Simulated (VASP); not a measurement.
# TiSi2 in VASP: single point with r2SCAN

Aim: the single point of TiSi2 with r2SCAN.

All numbers are computed with VASP 6.6.1; they aren't measurements. Logs are shortened: lines on timing, memory, paths and dates and some standing lists are left out, and cuts for length are marked.

## Step 1: The cell of the first run

The cell holds a slab with vacuum, 9 atoms: a = 4.760 Å, b = 4.760 Å, c = 21.258 Å, α = 90.00°, β = 90.00°, γ = 119.71°.

## Step 2: Single point, r2SCAN

Input file POSCAR:

```
TiSi2
1.0
    4.7597362622      0.0000000000      0.0000000000
   -2.3588725756      4.1341032230      0.0000000000
    0.0000000000      0.0000000000     21.2581108938
Ti Si
3 6
Direct
    0.0000000000      0.0000000000      0.3998473826
    0.0000000000      0.5000000000      0.5036026363
    0.5000000000      0.5000000000      0.6013056372
    0.3373300279      0.6626699721      0.3998473826
    0.6626699721      0.3373300279      0.3998473826
    0.6589549359      0.8388998960      0.5002465356
    0.3410450641      0.1611001040      0.5002465356
    0.8218503282      0.1349505355      0.6020615636
    0.1781496718      0.8650494645      0.6020615636
```

Input file INCAR.step1:

```
SYSTEM = TiSi2
ALGO = Normal
DIPOL = 0.5 0.5 0.501
EDIFF = 1E-4
ENCUT = 520
GGA = PE
IDIPOL = 3
ISMEAR = 0
LASPH = .TRUE.
LCHARG = .FALSE.
LDIPOL = .TRUE.
LREAL = .FALSE.
LWAVE = .TRUE.
NBANDS = 40
NELM = 100
PREC = Accurate
SIGMA = 0.1
```

Input file INCAR.step2:

```
SYSTEM = TiSi2
ALGO = Normal
DIPOL = 0.5 0.5 0.501
EDIFF = 1E-6
ENCUT = 520
IDIPOL = 3
ISIF = 2
ISMEAR = 0
ISTART = 1
LASPH = .TRUE.
LCHARG = .FALSE.
LDIPOL = .TRUE.
LMIXTAU = .TRUE.
LREAL = .FALSE.
LWAVE = .FALSE.
METAGGA = R2SCAN
NBANDS = 40
NELM = 100
PREC = Accurate
SIGMA = 0.1
```

Input file KPOINTS:

```
k-points
0
G
  7 7 1
  0 0 0
```

Potentials or basis: VASP PAW PBE potentials, release 64 (Ti_sv, Si).

On the command line:

```bash
cat potpaw_PBE.64/Ti_sv/POTCAR potpaw_PBE.64/Si/POTCAR > POTCAR
cp INCAR.step1 INCAR
mpirun -np 1 vasp_std > vasp.out
cp INCAR.step2 INCAR
mpirun -np 1 vasp_std > vasp.out
```

OUTCAR:

```text
SYSTEM = TiSi2
   EDIFF = 1E-6
   ENCUT = 520
   ISIF = 2
   ISMEAR = 0
   ISTART = 1
   LASPH = .TRUE.
   LREAL = .FALSE.
   METAGGA = R2SCAN
   NELM = 100
   PREC = Accurate

 ion  position               nearest neighbor table
   1  0.000  0.000  0.400-   6 2.56   7 2.56   5 2.74   4 2.74   5 2.74   4 2.74   4 2.78   5 2.78

   2  0.000  0.500  0.504-   8 2.58   9 2.58   4 2.61   5 2.61   6 2.73   7 2.73   6 2.73   7 2.73
                             6 2.80   7 2.80
   3  0.500  0.500  0.601-   6 2.57   7 2.57   8 2.63   9 2.63   9 2.81   8 2.81   8 2.83   9 2.83
[... 5 lines left out ...]
   6  0.659  0.839  0.500-   8 2.49   4 2.52   1 2.56   3 2.57   7 2.63   2 2.73   2 2.73   2 2.80
                             7 2.80   7 2.82
   7  0.341  0.161  0.500-   9 2.49   5 2.52   1 2.56   3 2.57   6 2.63   2 2.73   2 2.73   2 2.80
                             6 2.80   6 2.82
   8  0.822  0.135  0.602-   6 2.49   2 2.58   9 2.59   3 2.63   9 2.67   3 2.81   3 2.83   9 3.02

   9  0.178  0.865  0.602-   7 2.49   2 2.58   8 2.59   3 2.63   8 2.67   3 2.81   3 2.83   8 3.02

  LATTYP: Found a base centered orthorhombic cell.
 ALAT       =     4.7806857144
 B/A-ratio  =     1.7219233420
 C/A-ratio  =     4.4466656383

  Lattice vectors:

 A1 = (   4.7597362622,   0.0000000000,   0.0000000000)
 A2 = (  -2.3588725756,   4.1341032230,   0.0000000000)
 A3 = (   0.0000000000,   0.0000000000,  21.2581108938)

Analysis of symmetry for initial positions (statically):
=====================================================================
 Subroutine PRICEL returns:
 Original cell was already a primitive cell.

 Routine SETGRP: Setting up the symmetry group for a
 base centered orthorhombic supercell.

 Subroutine GETGRP returns: Found  2 space group operations
 (whereof  2 operations were pure point group operations)
 out of a pool of  8 trial point group operations.

The static configuration has the point symmetry C_2 .

Analysis of symmetry for dynamics (positions and initial velocities):
=====================================================================
 Subroutine PRICEL returns:
 Original cell was already a primitive cell.

 Routine SETGRP: Setting up the symmetry group for a
 base centered orthorhombic supercell.

 Subroutine GETGRP returns: Found  2 space group operations
 (whereof  2 operations were pure point group operations)
 out of a pool of  8 trial point group operations.

The dynamic configuration has the point symmetry C_2 .

 Subroutine INISYM returns: Found  2 space group operations
 (whereof  2 operations are pure point group operations),
 and found     1 'primitive' translations

[... 124 lines left out ...]
   IALGO  =     38    algorithm
   IMIX   =      4    mixing-type and parameters
     AMIX     =   0.40;   BMIX     =  1.00
     AMIX_MAG =   1.60;   BMIX_MAG =  1.00
  volume/ion in A,a.u.               =      46.48       313.65
  Fermi-wavevector in a.u.,A,eV,Ry     =   0.856963  1.619426  9.991933  0.734386
  Thomas-Fermi vector in A             =   1.973945
   LORBIT       =      0    0 simple, 1 ext, 2 COOP (PROOUT), +10 PAW based schemes
   METAGGA = R2SCAN    functional components
   LHFCALC =     F    Hartree Fock is set to
   AEXX    =    0.0000 exact exchange contribution
   IVDW    =     0    specifies the selected vdW correction
   LEPSILON=     F    determine dielectric tensor
   LRPA    =     F    only Hartree local field effects (RPA)
 non-spin polarized calculation
 Gauss-broadening in eV      SIGMA  =   0.10
  energy-cutoff  :      520.00
  volume of cell :      418.30
 maximum number of plane-waves:     11303
   NGX = 17   NGY = 17   NGZ = 79

 dipolmoment           0.000000      0.000000      0.028879 electrons x Angstroem

 number of electron      60.0000011 magnetization

 dipolmoment           0.000000      0.000000     -0.015414 electrons x Angstroem

 Free energy of the ion-electron system (eV)
  ---------------------------------------------------
  ext. energy  EPLUGINS =         0.00000000
  ---------------------------------------------------
  free energy    TOTEN  =       -91.19732490 eV

  energy without entropy =      -91.16577426  energy(sigma->0) =      -91.18154958

 E-fermi :   0.6363     XC(G=0):  -4.6433

 val. band max:        0.6263642655   @ k =   0.2857   0.2857   0.0000
 cond. band min:       0.6486176960   @ k =  -0.1429   0.1429   0.0000
 fundamental gap:      0.0222534305
 Fermi energy:         0.6363360508

 k-point     1 :       0.0000    0.0000    0.0000
  band No.  band energies     occupation
      1     -58.7693      2.00000
      2     -58.7086      2.00000
      3     -58.3267      2.00000
      4     -34.1641      2.00000
      5     -34.0981      2.00000
      6     -33.9694      2.00000
[... 1021 lines left out ...]
     39       3.3134      0.00000
     40       3.5752      0.00000

 [... further k-points ...]

------------------------ aborting loop because EDIFF is reached ----------------------------------------

 vacuum level on the upper side and lower side of the slab       (xc-potential included)        -0.063         0.077

  FORCE on cell =-STRESS in cart. coord.  units (eV):
  Direction    XX          YY          ZZ          XY          YZ          ZX
  --------------------------------------------------------------------------------------
  -------------------------------------------------------------------------------------
  Total      -10.1379968     -7.6441948      0.1760174     -0.2472613      0.0000000      0.0000000
  in kB      -38.8305784    -29.2788122      0.6741821     -0.9470608      0.0000000      0.0000000
  external PRESSURE =     -22.4784028 kB  Pullay stress =       0.0000000 kB

 VOLUME and BASIS-vectors are now :
 -----------------------------------------------------------------------------
  energy-cutoff  :      520.00
  volume of cell :      418.30
      direct lattice vectors                 reciprocal lattice vectors
     4.759736262  0.000000000  0.000000000     0.210095674  0.119878217  0.000000000
    -2.358872576  4.134103223  0.000000000     0.000000000  0.241890428  0.000000000
     0.000000000  0.000000000 21.258110894     0.000000000  0.000000000  0.047040869

 POSITION                                       TOTAL-FORCE (eV/Angst)
 -----------------------------------------------------------------------------------
      0.00000      0.00000      8.50000         0.000000      0.000000     -0.164214
     -1.17944      2.06705     10.70564         0.000000      0.000000      0.007265
      1.20043      2.06705     12.78262         0.000000      0.000000      0.021358
      0.04245      2.73955      8.50000        -0.022341     -0.082324      0.057067
      2.35842      1.39456      8.50000         0.022341      0.082324      0.057067
      1.15759      3.46810     10.63430        -0.010932      0.006795     -0.001222
      1.24327      0.66600     10.63430         0.010932     -0.006795     -0.001222
      3.59346      0.55790     12.79869         0.002314     -0.001533      0.011950
     -1.19260      3.57620     12.79869        -0.002314      0.001533      0.011950
 -----------------------------------------------------------------------------------
    total drift:                                0.000000      0.000001     -0.004866

  FREE ENERGIE OF THE ION-ELECTRON SYSTEM (eV)
  ---------------------------------------------------
  free  energy   TOTEN  =       -91.1973248979 eV

  energy  without entropy=      -91.1657742619  energy(sigma->0) =      -91.18154958

 vacuum level on the upper side and lower side of the slab         4.335         4.479
```

OUTCAR.step1:

```text
SYSTEM = TiSi2
   EDIFF = 1E-4
   ENCUT = 520
   GGA = PE
   ISMEAR = 0
   LASPH = .TRUE.
   LREAL = .FALSE.
   NELM = 100
   PREC = Accurate

[... 1292 lines left out ...]
      3.59346      0.55790     12.79869        -0.008903      0.081887      0.102937
     -1.19260      3.57620     12.79869         0.008903     -0.081887      0.102937
 -----------------------------------------------------------------------------------
    total drift:                                0.000000      0.000000      0.001025

  FREE ENERGIE OF THE ION-ELECTRON SYSTEM (eV)
  ---------------------------------------------------
  free  energy   TOTEN  =       -56.3746208559 eV

  energy  without entropy=      -56.3391234165  energy(sigma->0) =      -56.35687214

 vacuum level on the upper side and lower side of the slab         3.874         3.962
```

It took 30 min on 1 thread of AMD EPYC 9R45 (Zen 5), shared host; peak memory 0.69 GiB.

What came out:

* Free energy: -91.1973 eV
* Largest force: 0.164 eV/Å
* Band gap on the k mesh: zero (bands 30 and 31 overlap by 0.53 eV)

Forces in eV/Å, atoms in the order of the input:
```
Ti   0.000  0.000 -0.164
Ti   0.000  0.000  0.007
Ti   0.000  0.000  0.021
Si  -0.022 -0.082  0.057
Si   0.022  0.082  0.057
Si  -0.011  0.007 -0.001
Si   0.011 -0.007 -0.001
Si   0.002 -0.002  0.012
Si  -0.002  0.002  0.012
```

Levels at points of the mesh, in eV from the Fermi level:
| k point | band 27 | band 28 | band 29 | band 30 | band 31 | band 32 | band 33 | band 34 |
| --- | --- | --- | --- | --- | --- | --- | --- | --- |
| (0.00, 0.00, 0.00) | -1.59 | -1.36 | -1.19 | 0.08 | 0.17 | 0.44 | 0.51 | 0.61 |

Caveat: the PAW data sets were made with another functional, which shifts forces and pressure a little.

The gap in the log of VASP goes by the Fermi energy; the results here count the filled bands.